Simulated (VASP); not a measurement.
# PtBr (P4/mmm) in VASP: single point with r2SCAN

Aim: the single point of PtBr with r2SCAN.

Program: VASP 6.6.1. These are calculated values, not measurements. Logs are shortened: lines on timing, memory, paths and dates and some standing lists are left out, and cuts for length are marked.

### 1 The cell of the first run

Symmetry: P4/mmm, No. 123, tetragonal system. Conventional cell: a = 3.322 Å, b = 3.322 Å, c = 3.423 Å, α = 90.00°, β = 90.00°, γ = 90.00°. Pt (site symmetry 4/mmm) has 8 Br at 2.91 Å and 6 Pt at 3.32 to 3.42 Å within 3.8 Å. Br (site symmetry 4/mmm) has 8 Pt at 2.91 Å and 6 Br at 3.32 to 3.42 Å within 3.8 Å.

### 2 Single point, r2SCAN

Input file POSCAR:

```
PtBr
1.0
    3.3223513771      0.0000000000      0.0000000000
    0.0000000000      3.3223513771      0.0000000000
    0.0000000000      0.0000000000      3.4225373049
Pt Br
1 1
Direct
    0.5000000000      0.5000000000      0.5000000000
    0.0000000000      0.0000000000      0.0000000000
```

Input file INCAR.step1:

```
SYSTEM = PtBr
  ALGO = Normal
  EDIFF = 1E-5
  ENCUT = 550
  GGA = PE
  GGA_COMPAT = .FALSE.
  ISMEAR = 0
  LASPH = .TRUE.
  LCHARG = .FALSE.
  LREAL = .FALSE.
  LWAVE = .TRUE.
  NBANDS = 16
  NELM = 120
  PREC = Accurate
  SIGMA = 0.1211
```

Input file INCAR.step2:

```
SYSTEM = PtBr
  ALGO = Normal
  EDIFF = 1E-6
  ENCUT = 550
  GGA_COMPAT = .FALSE.
  ISIF = 2
  ISMEAR = 0
  ISTART = 1
  LASPH = .TRUE.
  LCHARG = .FALSE.
  LMIXTAU = .TRUE.
  LREAL = .FALSE.
  LWAVE = .FALSE.
  METAGGA = R2SCAN
  NBANDS = 16
  NELM = 120
  PREC = Accurate
  SIGMA = 0.1211
```

Input file KPOINTS:

```
k-points
0
G
  6 6 4
  0 0 0
```

Potentials or basis: VASP PAW PBE potentials, release 64 (Pt, Br).

Launch:

```
$ cat potpaw_PBE.64/Pt/POTCAR potpaw_PBE.64/Br/POTCAR > POTCAR
$ cp INCAR.step1 INCAR
$ mpirun -np 1 vasp_std > vasp.out
$ cp INCAR.step2 INCAR
$ mpirun -np 1 vasp_std > vasp.out
```

OUTCAR:

```text
SYSTEM = PtBr
   EDIFF = 1E-6
   ENCUT = 550
   ISIF = 2
   ISMEAR = 0
   ISTART = 1
   LASPH = .TRUE.
   LREAL = .FALSE.
   METAGGA = R2SCAN
   NELM = 120
   PREC = Accurate

 ion  position               nearest neighbor table
   1  0.500  0.500  0.500-   2 2.91   2 2.91   2 2.91   2 2.91   2 2.91   2 2.91   2 2.91   2 2.91

   2  0.000  0.000  0.000-   1 2.91   1 2.91   1 2.91   1 2.91   1 2.91   1 2.91   1 2.91   1 2.91

  LATTYP: Found a simple tetragonal cell.
 ALAT       =     3.3223513771
 C/A-ratio  =     1.0301551270

  Lattice vectors:

 A1 = (   3.3223513771,   0.0000000000,   0.0000000000)
 A2 = (   0.0000000000,   3.3223513771,   0.0000000000)
 A3 = (   0.0000000000,   0.0000000000,   3.4225373049)

Analysis of symmetry for initial positions (statically):
=====================================================================
 Subroutine PRICEL returns:
 Original cell was already a primitive cell.

 Routine SETGRP: Setting up the symmetry group for a
 simple tetragonal supercell.

 Subroutine GETGRP returns: Found 16 space group operations
 (whereof 16 operations were pure point group operations)
 out of a pool of 16 trial point group operations.

The static configuration has the point symmetry D_4h.

Analysis of symmetry for dynamics (positions and initial velocities):
=====================================================================
 Subroutine PRICEL returns:
 Original cell was already a primitive cell.

 Routine SETGRP: Setting up the symmetry group for a
 simple tetragonal supercell.

 Subroutine GETGRP returns: Found 16 space group operations
 (whereof 16 operations were pure point group operations)
 out of a pool of 16 trial point group operations.

The dynamic configuration has the point symmetry D_4h.

 Subroutine INISYM returns: Found 16 space group operations
 (whereof 16 operations are pure point group operations),
 and found     1 'primitive' translations

----------------------------------------------------------------------------------------

                                     Primitive cell

  volume of cell :      37.7780

  direct lattice vectors                    reciprocal lattice vectors
     3.322351377  0.000000000  0.000000000     0.300991643  0.000000000  0.000000000
     0.000000000  3.322351377  0.000000000     0.000000000  0.300991643  0.000000000
     0.000000000  0.000000000  3.422537305     0.000000000  0.000000000  0.292180891

  length of vectors
     3.322351377  3.322351377  3.422537305     0.300991643  0.300991643  0.292180891

[... 82 lines left out ...]
   EDIFFG = 0.1E-04   stopping-criterion for IOM
   NSW    =      0    number of steps for IOM
   IBRION =     -1    ionic relax: 0-MD 1-quasi-New 2-CG
   NFREE  =      0    steps in history (QN), initial steepest desc. (CG)
   ISIF   =      2    stress and relaxation
   ISYM   =      2    0-nonsym 1-usesym 2-fastsym
   POTIM  = 0.5000    time-step for ionic-motion
   TEBEG  =    0.0;   TEEND  =   0.0 temperature during run
   PSTRESS=    0.0 pullay stress
   NELECT =      17.0000    total number of electrons
   NUPDOWN=      -1.0000    fix difference up-down
   EMIN   =  10.00;   EMAX   =-10.00  energy-range for DOS
   EFERMI =   0.00;   METHOD = LEGACY
   ISMEAR =     0;   SIGMA  =   0.12  broadening in eV -4-tet -1-fermi 0-gaus
   EFERMI_NEDOS =   21; number of points for ismear=-14 and -15
   IALGO  =     38    algorithm
   IMIX   =      4    mixing-type and parameters
     AMIX     =   0.40;   BMIX     =  1.00
     AMIX_MAG =   1.60;   BMIX_MAG =  1.00
  volume/ion in A,a.u.               =      18.89       127.47
  Fermi-wavevector in a.u.,A,eV,Ry     =   1.254521  2.370701 21.413171  1.573824
  Thomas-Fermi vector in A             =   2.388322
   LORBIT       =      0    0 simple, 1 ext, 2 COOP (PROOUT), +10 PAW based schemes
   METAGGA = R2SCAN    functional components
   LHFCALC =     F    Hartree Fock is set to
   AEXX    =    0.0000 exact exchange contribution
   IVDW    =     0    specifies the selected vdW correction
   LEPSILON=     F    determine dielectric tensor
   LRPA    =     F    only Hartree local field effects (RPA)
 non-spin polarized calculation
 Gauss-broadening in eV      SIGMA  =   0.12
  energy-cutoff  :      550.00
  volume of cell :       37.78
 maximum number of plane-waves:      1144
 NGX is ok and might be reduce to    28

 number of electron      17.0000000 magnetization

 Free energy of the ion-electron system (eV)
  ---------------------------------------------------
  ext. energy  EPLUGINS =         0.00000000
  ---------------------------------------------------
  free energy    TOTEN  =       -62.98612440 eV

  energy without entropy =      -62.96768024  energy(sigma->0) =      -62.97690232

 E-fermi :   7.1124     XC(G=0): -12.1552

 val. band max:        7.1032843645   @ k =   0.3333   0.1667   0.2500
 cond. band min:       7.1212102158   @ k =   0.3333   0.0000   0.0000
 fundamental gap:      0.0179258513
 Fermi energy:         7.1123707743

 k-point     1 :       0.0000    0.0000    0.0000
  band No.  band energies     occupation
      1     -10.8445      2.00000
      2       3.5293      2.00000
      3       3.5675      2.00000
      4       3.5962      2.00000
      5       3.9294      2.00000
      6       3.9294      2.00000
[... 433 lines left out ...]
      3       0.8996      2.00000
      4       3.4833      2.00000
      5       4.8949      2.00000
      6       4.8998      2.00000
[... 8 lines left out ...]
     15      21.4534      0.00000
     16      22.3936      0.00000

 [... further k-points ...]

------------------------ aborting loop because EDIFF is reached ----------------------------------------

  FORCE on cell =-STRESS in cart. coord.  units (eV):
  Direction    XX          YY          ZZ          XY          YZ          ZX
  --------------------------------------------------------------------------------------
  -------------------------------------------------------------------------------------
  Total        0.0135659      0.0135659      0.0149681      0.0000000      0.0000000     -0.0000000
  in kB        0.5753317      0.5753317      0.6348026      0.0000000      0.0000000     -0.0000000
  external PRESSURE =       0.5951553 kB  Pullay stress =       0.0000000 kB

 VOLUME and BASIS-vectors are now :
 -----------------------------------------------------------------------------
  energy-cutoff  :      550.00
  volume of cell :       37.78
      direct lattice vectors                 reciprocal lattice vectors
     3.322351377  0.000000000  0.000000000     0.300991643  0.000000000  0.000000000
     0.000000000  3.322351377  0.000000000     0.000000000  0.300991643  0.000000000
     0.000000000  0.000000000  3.422537305     0.000000000  0.000000000  0.292180891

 POSITION                                       TOTAL-FORCE (eV/Angst)
 -----------------------------------------------------------------------------------
      1.66118      1.66118      1.71127         0.000000      0.000000      0.000000
      0.00000      0.00000      0.00000         0.000000      0.000000      0.000000
 -----------------------------------------------------------------------------------
    total drift:                                0.000000      0.000000      0.000000

  FREE ENERGIE OF THE ION-ELECTRON SYSTEM (eV)
  ---------------------------------------------------
  free  energy   TOTEN  =       -62.9861243999 eV

  energy  without entropy=      -62.9676802402  energy(sigma->0) =      -62.97690232
```

It took 68 s on 1 thread of Intel Xeon (Emerald Rapids), shared host; peak memory 0.18 GiB.

Results:

```
Free energy            : -62.9861 eV
Pressure               : 0.1 GPa
Band gap on the k mesh : zero (an odd number of electrons rules out a gap without spin polarisation)
```

Levels at points of the mesh, in eV from the Fermi level:
```
           k point  band 6  band 7  band 8  band 9  band 10  band 11  band 12  band 13
(0.00, 0.00, 0.00)   -3.18   -1.55   -1.55   -1.46    -1.22     8.84     8.85    14.10
(0.50, 0.00, 0.00)   -1.40   -0.83    0.48    0.51     4.08     4.74     7.24     8.11
(0.50, 0.50, 0.00)   -2.33   -2.33   -2.13   -0.69     1.30     8.89     8.89    10.42
(0.00, 0.00, 0.50)   -1.34   -1.09    0.55    0.55     4.30     4.75     7.23     8.71
(0.50, 0.00, 0.50)   -2.21   -2.14   -1.98   -0.81     1.01     9.09     9.35    10.33
(0.50, 0.50, 0.50)   -0.65    0.70    0.70    0.78     2.87     2.87     2.89     4.05
```

Caveat: the k points lie up to 0.46 Å⁻¹ apart, too coarse for converged energies and pressures of a metal; the PAW data sets were made with another functional, which shifts forces and pressure a little; spin-orbit coupling is left out, which moves the levels of the heavy elements; an odd number of electrons without spin polarisation forces a metal; a magnetic or distorted state may lie lower.
